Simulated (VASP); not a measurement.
# CoSi2 (P3m1) in VASP: single point with PBEsol

Aim: the single point of CoSi2 with PBEsol.

All numbers are computed with VASP 6.6.1; they aren't measurements. Logs are shortened: lines on timing, memory, paths and dates and some standing lists are left out, and cuts for length are marked.

### 1 The cell of the first run

The structure is trigonal, space group P3m1 (No. 156). Conventional cell: a = 3.757 Å, b = 3.757 Å, c = 9.452 Å, α = 90.00°, β = 90.00°, γ = 120.00°. Co (site symmetry 3m) has 8 Si at 2.30 to 2.55 Å within 3.0 Å. Co (site symmetry 3m) has 8 Si at 2.30 Å within 3.0 Å. Within 3.0 Å of Co (site symmetry 3m) lie 8 Si at 2.30 Å. Si (site symmetry 3m) has 4 Co at 2.30 Å and 6 Si at 2.66 Å within 3.0 Å. Si (site symmetry 3m) has 4 Co at 2.30 to 2.55 Å and 6 Si at 2.66 Å within 3.0 Å. Si (site symmetry 3m) has 4 Co at 2.30 Å and 6 Si at 2.66 to 2.81 Å within 3.0 Å. Within 3.0 Å of Si (site symmetry 3m) lie 4 Co at 2.30 to 2.40 Å and 6 Si at 2.66 to 2.81 Å. Within 3.0 Å of Si (site symmetry 3m) lie 4 Co at 2.30 Å and 6 Si at 2.66 Å.

### 2 Single point, PBEsol (the distance across one plane changed)

File INCAR:

```
SYSTEM = CoSi2
PREC = Accurate ; ENCUT = 520
EDIFF = 1E-6 ; ISMEAR = 0
SIGMA = 0.15 ; LREAL = .FALSE.
LASPH = .TRUE. ; NELM = 80
ALGO = Normal ; ISIF = 2
LWAVE = .FALSE. ; LCHARG = .FALSE.
GGA = PS ; NBANDS = 36
```

File KPOINTS:

```
Automatic mesh
0
G
  14 14 5
  0 0 0
```

File POSCAR:

```
CoSi2
1.0
    2.6562539695     -2.6562539695      0.0000000000
    2.6562539695      0.0000000000     -2.6562539695
    5.4568455062      5.4568455062      5.4568455062
Co Si
3 6
Direct
    1.0000000000      0.0000000000      0.9330009394
    0.3333333333      0.3333333333      0.6084845173
    0.6666666667      0.6666666667      0.2839680952
    0.6666666667      0.6666666667      0.5273554117
    1.0000000000      0.0000000000      0.2028389896
    0.3333333333      0.3333333333      0.8518718338
    0.6666666667      0.6666666667      0.0405807786
    1.0000000000      1.0000000000      0.6896136228
    0.3333333333      0.3333333333      0.3650972007
```

Potentials or basis: VASP PAW PBE potentials, release 64 (Co, Si).

Started as:

```console
cat potpaw_PBE.64/Co/POTCAR potpaw_PBE.64/Si/POTCAR > POTCAR
mpirun -np 1 vasp_std > vasp.out
```

OUTCAR:

```text
SYSTEM = CoSi2
   PREC = Accurate
   ENCUT = 520
   EDIFF = 1E-6
   ISMEAR = 0
   LREAL = .FALSE.
   LASPH = .TRUE.
   NELM = 80
   ISIF = 2
   GGA = PS

 ion  position               nearest neighbor table
   1  0.000  0.000  0.933-   6 2.30   8 2.30   6 2.30   6 2.30   7 2.40   7 2.40   7 2.40   5 2.55

   2  0.333  0.333  0.608-   6 2.30   8 2.30   8 2.30   8 2.30   4 2.30   4 2.30   9 2.30   4 2.30

   3  0.667  0.667  0.284-   4 2.30   9 2.30   9 2.30   5 2.30   7 2.30   9 2.30   5 2.30   5 2.30

   4  0.667  0.667  0.527-   3 2.30   2 2.30   2 2.30   2 2.30   9 2.66   9 2.66   9 2.66   8 2.66
                             8 2.66   8 2.66
   5  0.000  0.000  0.203-   3 2.30   3 2.30   3 2.30   1 2.55   7 2.66   7 2.66   7 2.66   9 2.66
                             9 2.66   9 2.66
   6  0.333  0.333  0.852-   2 2.30   1 2.30   1 2.30   1 2.30   8 2.66   8 2.66   8 2.66   7 2.81
                             7 2.81   7 2.81
   7  0.667  0.667  0.041-   3 2.30   1 2.40   1 2.40   1 2.40   5 2.66   5 2.66   5 2.66   6 2.81
                             6 2.81   6 2.81
   8  0.000  0.000  0.690-   2 2.30   2 2.30   2 2.30   1 2.30   6 2.66   6 2.66   6 2.66   4 2.66
                             4 2.66   4 2.66
   9  0.333  0.333  0.365-   3 2.30   3 2.30   2 2.30   3 2.30   4 2.66   4 2.66   4 2.66   5 2.66
                             5 2.66   5 2.66

  LATTYP: Found a hexagonal cell.
 ALAT       =     3.7565103888
 C/A-ratio  =     2.5160408697

  Lattice vectors:

 A1 = (  -2.6562539695,   0.0000000000,   2.6562539695)
 A2 = (   2.6562539695,  -2.6562539695,   0.0000000000)
 A3 = (   5.4568455062,   5.4568455062,   5.4568455062)

Analysis of symmetry for initial positions (statically):
=====================================================================
 Subroutine PRICEL returns:
 Original cell was already a primitive cell.

 Routine SETGRP: Setting up the symmetry group for a
 hexagonal supercell.

 Subroutine GETGRP returns: Found  6 space group operations
 (whereof  6 operations were pure point group operations)
 out of a pool of 24 trial point group operations.

The static configuration has the point symmetry C_3v.

Analysis of symmetry for dynamics (positions and initial velocities):
=====================================================================
 Subroutine PRICEL returns:
 Original cell was already a primitive cell.

 Routine SETGRP: Setting up the symmetry group for a
 hexagonal supercell.

 Subroutine GETGRP returns: Found  6 space group operations
 (whereof  6 operations were pure point group operations)
 out of a pool of 24 trial point group operations.

The dynamic configuration has the point symmetry C_3v.

 Subroutine INISYM returns: Found  6 space group operations
 (whereof  6 operations are pure point group operations),
 and found     1 'primitive' translations

----------------------------------------------------------------------------------------

                                     Primitive cell

  volume of cell :     115.5054

  direct lattice vectors                    reciprocal lattice vectors
     2.656253969 -2.656253969  0.000000000     0.125490009 -0.250980017  0.125490009
     2.656253969  0.000000000 -2.656253969     0.125490009  0.125490009 -0.250980017
     5.456845506  5.456845506  5.456845506     0.061085353  0.061085353  0.061085353

  length of vectors
     3.756510389  3.756510389  9.451533666     0.307386489  0.307386489  0.105802935

  position of ions in fractional coordinates (direct lattice)
     0.000000000  0.000000000  0.933000939
     0.333333333  0.333333333  0.608484517
     0.666666667  0.666666667  0.283968095
     0.666666667  0.666666667  0.527355412
     0.000000000  0.000000000  0.202838990
     0.333333333  0.333333333  0.851871834
     0.666666667  0.666666667  0.040580779
     0.000000000  0.000000000  0.689613623
     0.333333333  0.333333333  0.365097201

  ion indices of the primitive-cell ions
   primitive index   ion index
                 1           1
                 2           2
                 3           3
                 4           4
                 5           5
                 6           6
                 7           7
                 8           8
                 9           9

----------------------------------------------------------------------------------------

 KPOINTS: Automatic mesh

Automatic generation of k-mesh.
 Grid dimensions read from file:
 generate k-points for:   14   14    5

 Generating k-lattice:

  Cartesian coordinates                     Fractional coordinates (reciprocal lattice)
     0.008963572 -0.017927144  0.008963572     0.071428571  0.000000000  0.000000000
     0.008963572  0.008963572 -0.017927144     0.000000000  0.071428571  0.000000000
     0.012217071  0.012217071  0.012217071     0.000000000  0.000000000  0.200000000

  Length of vectors
     0.021956178  0.021956178  0.021160587

  Shift w.r.t. Gamma in fractional coordinates (k-lattice)
     0.000000000  0.000000000  0.000000000

 Subroutine IBZKPT returns following result:
 ===========================================

 Found    104 irreducible k-points:

 Following reciprocal coordinates:
            Coordinates               Weight
  0.000000  0.000000  0.000000      1.000000
  0.071429  0.000000  0.000000      6.000000
  0.142857  0.000000  0.000000      6.000000
  0.214286  0.000000  0.000000      6.000000
  0.285714  0.000000  0.000000      6.000000
  0.357143  0.000000  0.000000      6.000000
[... 16 lines left out ...]
 -0.428571  0.285714  0.000000      6.000000
 -0.357143  0.285714  0.000000      6.000000
 [... further k-points ...]
   k-points           NKPTS =    104   k-points in BZ     NKDIM =    104   number of bands    NBANDS=     36
   number of dos      NEDOS =    301   number of ions     NIONS =      9
   total plane-waves  NPLWV =  54880
   dimension x,y,z NGX =    28 NGY =   28 NGZ =   70
   dimension x,y,z NGXF=    56 NGYF=   56 NGZF=  140
   ions per type =               3   6
   NGX,Y,Z   is equivalent  to a cutoff of  12.39, 12.39, 12.31 a.u.
   NGXF,Y,Z  is equivalent  to a cutoff of  24.78, 24.78, 24.63 a.u.
 SYSTEM =  CoSi2
   PREC   = accura    normal or accurate (medium, high low for compatibility)
   ISTART =      0    job   : 0-new  1-cont  2-samecut
   ICHARG =      2    charge: 1-file 2-atom 10-const
   ISPIN  =      1    spin polarized calculation?
   LNONCOLLINEAR =      F non collinear calculations
   LSORBIT =      F    spin-orbit coupling
   LASPH  =      T    aspherical Exc in radial PAW
   ENCUT  =  520.0 eV  38.22 Ry    6.18 a.u.   6.98  6.98 17.57*2*pi/ulx,y,z
   NELM   =     80;   NELMIN=  2; NELMDL= -5     # of ELM steps
   EDIFF  = 0.1E-05   stopping-criterion for ELM
   LREAL  =      F    real-space projection
[... 7 lines left out ...]
   TEBEG  =    0.0;   TEEND  =   0.0 temperature during run
   PSTRESS=    0.0 pullay stress
   NELECT =      51.0000    total number of electrons
   NUPDOWN=      -1.0000    fix difference up-down
   EMIN   =  10.00;   EMAX   =-10.00  energy-range for DOS
   EFERMI =   0.00;   METHOD = LEGACY
   ISMEAR =     0;   SIGMA  =   0.15  broadening in eV -4-tet -1-fermi 0-gaus
   EFERMI_NEDOS =   21; number of points for ismear=-14 and -15
   IALGO  =     38    algorithm
   IMIX   =      4    mixing-type and parameters
     AMIX     =   0.40;   BMIX     =  1.00
     AMIX_MAG =   1.60;   BMIX_MAG =  1.00
  volume/ion in A,a.u.               =      12.83        86.61
  Fermi-wavevector in a.u.,A,eV,Ry     =   1.246611  2.355753 21.143974  1.554038
  Thomas-Fermi vector in A             =   2.380780
   LORBIT       =      0    0 simple, 1 ext, 2 COOP (PROOUT), +10 PAW based schemes
   GGA     = PS    functional components
   LHFCALC =     F    Hartree Fock is set to
   AEXX    =    0.0000 exact exchange contribution
   IVDW    =     0    specifies the selected vdW correction
   LEPSILON=     F    determine dielectric tensor
   LRPA    =     F    only Hartree local field effects (RPA)
 non-spin polarized calculation
 Gauss-broadening in eV      SIGMA  =   0.15
  energy-cutoff  :      520.00
  volume of cell :      115.51
 maximum number of plane-waves:      3131
   NGX = 13   NGY = 13   NGZ = 35

 number of electron      51.0000005 magnetization

 Free energy of the ion-electron system (eV)
  ---------------------------------------------------
  ext. energy  EPLUGINS =         0.00000000
  ---------------------------------------------------
  free energy    TOTEN  =       -62.68993111 eV

  energy without entropy =      -62.65365483  energy(sigma->0) =      -62.67179297

 E-fermi :   9.9895     XC(G=0): -11.8432

 val. band max:        9.9860882012   @ k =   0.2143   0.0000   0.2000
 cond. band min:       9.9956430103   @ k =   0.2143   0.0714  -0.0000
 fundamental gap:      0.0095548092
 Fermi energy:         9.9895435600

 k-point     1 :       0.0000    0.0000    0.0000
  band No.  band energies     occupation
      1      -3.1808      2.00000
      2      -1.6948      2.00000
      3      -1.3590      2.00000
      4       2.5638      2.00000
      5       2.7659      2.00000
      6       5.7927      2.00000
[... 28 lines left out ...]
     35      13.6056      0.00000
     36      13.8860      0.00000

 k-point     2 :       0.0714    0.0000    0.0000
  band No.  band energies     occupation
      1      -3.1107      2.00000
      2      -1.6272      2.00000
      3      -1.2925      2.00000
      4       2.6027      2.00000
      5       2.8039      2.00000
      6       5.6929      2.00000
[... 28 lines left out ...]
     35      14.1483      0.00000
     36      14.4307      0.00000

 k-point     3 :       0.1429    0.0000    0.0000
  band No.  band energies     occupation
      1      -2.9013      2.00000
      2      -1.4257      2.00000
      3      -1.0946      2.00000
      4       2.7062      2.00000
      5       2.9054      2.00000
      6       5.2557      2.00000
[... 28 lines left out ...]
     35      14.7533      0.00000
     36      14.9739      0.00000
[... 742 lines left out ...]
 k-point    23 :      -0.4286    0.2857    0.0000
  band No.  band energies     occupation
      1       0.0039      2.00000
      2       1.1766      2.00000
      3       1.3295      2.00000
      4       1.6231      2.00000
      5       1.7367      2.00000
      6       2.3533      2.00000
[... 28 lines left out ...]
     35      15.7767      0.00000
     36      15.8502      0.00000

 k-point    24 :      -0.3571    0.2857    0.0000
  band No.  band energies     occupation
      1       0.7660      2.00000
      2       0.7900      2.00000
      3       1.5410      2.00000
      4       1.5504      2.00000
      5       1.8854      2.00000
      6       1.9173      2.00000
[... 28 lines left out ...]
     35      16.1724      0.00000
     36      16.2683      0.00000

 [... further k-points ...]
[... 5 lines left out ...]
  --------------------------------------------------------------------------------------
  -------------------------------------------------------------------------------------
  Total       -2.6893354     -2.6893354     -2.6893354     -0.9622405     -0.9622405     -0.9622405
  in kB      -37.3038314    -37.3038314    -37.3038314    -13.3472595    -13.3472595    -13.3472595
  external PRESSURE =     -37.3038314 kB  Pullay stress =       0.0000000 kB

 VOLUME and BASIS-vectors are now :
 -----------------------------------------------------------------------------
  energy-cutoff  :      520.00
  volume of cell :      115.51
      direct lattice vectors                 reciprocal lattice vectors
     2.656253969 -2.656253969  0.000000000     0.125490009 -0.250980017  0.125490009
     2.656253969  0.000000000 -2.656253969     0.125490009  0.125490009 -0.250980017
     5.456845506  5.456845506  5.456845506     0.061085353  0.061085353  0.061085353

 POSITION                                       TOTAL-FORCE (eV/Angst)
 -----------------------------------------------------------------------------------
      5.09124      5.09124      5.09124         0.787719      0.787719      0.787719
      5.09124      2.43499      2.43499        -0.033226     -0.033226     -0.033226
      5.09124     -0.22127     -0.22127        -0.225261     -0.225261     -0.225261
      6.41937      1.10686      1.10686        -0.002560     -0.002560     -0.002560
      1.10686      1.10686      1.10686        -0.420586     -0.420586     -0.420586
      6.41937      3.76311      3.76311         0.201853      0.201853      0.201853
      3.76311     -1.54939     -1.54939        -0.500278     -0.500278     -0.500278
      3.76311      3.76311      3.76311         0.130880      0.130880      0.130880
      3.76311      1.10686      1.10686         0.061460      0.061460      0.061460
 -----------------------------------------------------------------------------------
    total drift:                                0.000208      0.000208      0.000208

  FREE ENERGIE OF THE ION-ELECTRON SYSTEM (eV)
  ---------------------------------------------------
  free  energy   TOTEN  =       -62.6899311103 eV

  energy  without entropy=      -62.6536548251  energy(sigma->0) =      -62.67179297
```

Run time: 10 min. Hardware: 1 thread of AMD EPYC 7R13, shared host; peak memory 0.44 GiB.

What came out:

| Item | Value |
| --- | --- |
| Free energy | -62.6899 eV |
| Pressure | -3.7 GPa |
| Largest force | 1.364 eV/Å |
| Band gap on the k mesh | zero (an odd number of electrons rules out a gap without spin polarisation) |

Forces in eV/Å, atoms in the order of the input:
```
Co   0.788  0.788  0.788
Co  -0.033 -0.033 -0.033
Co  -0.225 -0.225 -0.225
Si  -0.003 -0.003 -0.003
Si  -0.421 -0.421 -0.421
Si   0.202  0.202  0.202
Si  -0.500 -0.500 -0.500
Si   0.131  0.131  0.131
Si   0.061  0.061  0.061
```

Levels at points of the mesh, in eV from the Fermi level:
```tsv
k point	band 24	band 25	band 26	band 27	band 28	band 29
(0.00, 0.00, 0.00)	0.64	0.72	2.64	2.71	3.20	3.33
(0.50, 0.00, 0.00)	-0.89	-0.82	-0.65	-0.53	1.46	2.03
```

Caveat: the cell differs from its parent crystal (the distance across one plane changed); the cell stands under tension; the PAW data sets were made with another functional, which shifts forces and pressure a little; the run has no spin polarisation. Spin polarisation is off, so any magnetic state and its effect on volume and gap are missing.
